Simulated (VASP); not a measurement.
# CmAs under changes of volume

One of the cells (26.199 Å³/atom); the others are scaled copies at fixed shape and fractional positions:

```
Cm As
1.0
     0.00000    2.97004    2.97004
     2.97004    0.00000    2.97004
     2.97004    2.97004    0.00000
Cm As
1 1
Direct
  0.50000 0.50000 0.50000
  0.00000 0.00000 0.00000
```

| Property | Result |
| --- | --- |
| Program | VASP 6.6.1 |
| Functional | PBE |
| Potentials or basis | VASP PAW PBE potentials, release 64 (Cm, As) |
| Cutoff | 520 eV |
| k mesh | 8 × 8 × 8 |
| Occupations | fermi-dirac, width 0.05 eV |
| Spin | collinear spin |
| Starting moments | [7.0, 0.0] μB |

```csv
volume (Å³/atom),energy over the lowest point (meV/atom),pressure (GPa),moment (μB per cell)
24.658,?,?,?
24.915,8.29,2.9,6.96
25.172,4.48,2.0,6.96
26.199,0.00,-0.8,6.98
26.456,1.34,-1.3,6.99
26.713,4.06,-1.9,6.98
27.227,11.88,-3.1,6.99
```

Problem. What does the run at 24.658 Å³/atom give?

Solution. Energy over the lowest point 14.00 meV/atom; pressure 3.7 GPa; moment 6.95 μB per cell.

Worked out: A Birch-Murnaghan fit of order 3 (a polynomial in V^(-2/3)) to the other rows has its minimum at 25.96 Å³/atom with B0 = V·E''(V) = 66 GPa (rough, since the energies scatter). It gives 13.26 meV/atom at 24.658 Å³/atom, against the run's 14.00, and -dE/dV = 3.4 GPa, against 3.7. A parabola through the other rows of the moment, of slope 0.0249 μB per Å³/atom there, extrapolates to 6.95 μB, against the run's 6.95.

Energies are extrapolated to zero smearing.

Caveats: the magnetic or orbital state may not be the lowest; the cell stands under pressure (at least some runs); the cell stands under tension (at least some runs).

Cost: 7 timed runs behind this (PBE equation of state; inputs of 2 atoms) took 2.3 to 8.6 min of wall time each (median 3.2 min), on one MPI rank of AMD EPYC 7R13 (Zen 3) or Intel Xeon Platinum 8375C (Ice Lake). Launch command: `mpirun -np 1 vasp_std > vasp.out`. The hosts were shared with other jobs, which can slow a run.
